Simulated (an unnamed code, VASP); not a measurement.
BaTiO3: VASP beside the unnamed code

File INCAR:

```
ALGO = Normal ; EDIFF = 1E-7
EDIFFG = -0.01 ; ENCUT = 520
GGA = PE ; GGA_COMPAT = F
IBRION = 2 ; ISIF = 2
ISMEAR = 0 ; LASPH = T
LCHARG = F ; LREAL = F
LWAVE = F ; NELM = 120
NELMIN = 4 ; NSW = 60
PREC = Accurate ; SIGMA = 0.02
```

File KPOINTS:

```
k-points
0
Gamma
  8 8 8
```

Contents of POSCAR:

```
BaTiO3
1.0
    3.9998000000      0.0000000000      0.0000000000
    0.0000000000      3.9998000000      0.0000000000
    0.0000000000      0.0000000000      4.0180000000
Ba Ti O
1 1 3
Direct
    0.0000000000      0.0000000000      0.0000000000
    0.5000000000      0.5000000000      0.4900000000
    0.5000000000      0.5000000000      0.0190000000
    0.5000000000      0.0000000000      0.5170000000
    0.0000000000      0.5000000000      0.5170000000
```

Input for the unnamed code:

```yaml
crystal:
  lattice:
    - [3.9998, 0.0, 0.0]
    - [0.0, 3.9998, 0.0]
    - [0.0, 0.0, 4.018]
  atoms:
    - { symbol: Ba, position: [0.0, 0.0, 0.0] }
    - { symbol: Ti, position: [0.5, 0.5, 0.49] }
    - { symbol: O, position: [0.5, 0.5, 0.019] }
    - { symbol: O, position: [0.5, 0.0, 0.517] }
    - { symbol: O, position: [0.0, 0.5, 0.517] }
basis:
  ecutwfc: "58.8 Ry"
kpoints:
  mp_grid: { grid: [8, 8, 8] }
hamiltonian:
  xc: pbe
scf:
  occupations: { method: gaussian, width: 0.02 }
  convergence: { dr2_threshold: 1.0e-08 }
output:
  forces: true
  eigenvalues: true
  stress: true
relax:
  adjacent_minimum: "off"
  f_tol: 0.01
  max_steps: 40
```

Alike in both runs: task relaxation of the atoms; functional PBE; k mesh 8 × 8 × 8; occupations gaussian, width 0.02 eV; no spin polarisation.

```csv
,VASP,unnamed code
version,VASP 6.6.1,unnamed code
potentials or method,"VASP PAW PBE potentials, release 64 (Ba_sv, Ti_sv, O)","scalar-relativistic, plane waves, PAW"
plane-wave cutoff (eV),520,800
valence electrons in the cell,40,40
```

```tsv
	VASP	unnamed code	unnamed code less VASP
gap on the k mesh at the Fermi level, each at its own relaxed structure (eV)	1.78	1.86	+0.074
```

The unnamed code's warnings: stress scf threshold loose.

Spin-orbit coupling is off throughout.

Time and hardware:

- unnamed code: 79 s of wall time on 2 threads of an Arm Neoverse V1, started by `dft run input.yaml --threads 2 --pin off --max-ram 5120MiB --backend cpu --events-out ev --progress --plain --runs-dir out`.

Each run was timed once on a host shared with other jobs, which can slow it. The unnamed code's time covers its whole relaxation, of 5 steps. The unnamed code was a development build.
